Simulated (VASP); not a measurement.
Input of a VASP 6.6.1 run:

The input INCAR:

```
SYSTEM = Sn3Te
PREC = Accurate ; ENCUT = 500
EDIFF = 1E-6 ; ISMEAR = 1
SIGMA = 0.1 ; LREAL = .False.
LASPH = .True. ; NELM = 120
ALGO = Normal ; ISIF = 2
LWAVE = .False. ; LCHARG = .True.
GGA = PE ; LELF = .True.
LVHAR = .True. ; NBANDS = 32
GGA_COMPAT = .False.
```

File KPOINTS:

```
Automatic mesh
0
Gamma
  5 5 5
  0 0 0
```

POSCAR

```
Sn3Te
1.0
    4.8968012777      0.0000000000      0.0000000000
    0.0000000000      4.8968012777      0.0000000000
    0.0000000000      0.0000000000      4.8968012777
Sn Te
3 1
Direct
    0.5000000000      0.5000000000      0.0000000000
    0.5000000000      0.0000000000      0.5000000000
    0.0000000000      0.5000000000      0.5000000000
    0.0000000000      0.0000000000      0.0000000000
```

Potentials or basis: VASP PAW PBE potentials, release 64 (Sn_d, Te).

Launch:

```bash
$ cat potpaw_PBE.64/Sn_d/POTCAR potpaw_PBE.64/Te/POTCAR > POTCAR
$ mpirun -np 1 vasp_std > vasp.out
```

Question: What does it give for the band gap on the k mesh?

Answer: Zero (bands 24 and 25 overlap by 1.96 eV).

Question: Estimate the pressure.

Answer: -0.1 GPa.

Caveat: spin-orbit coupling is left out, which moves the levels of the heavy elements.

Time and hardware: the PBE single point behind this (4 atoms in its input) took 22 s on one MPI rank of Intel Xeon (Emerald Rapids). The host was shared with other jobs, which can slow a run.
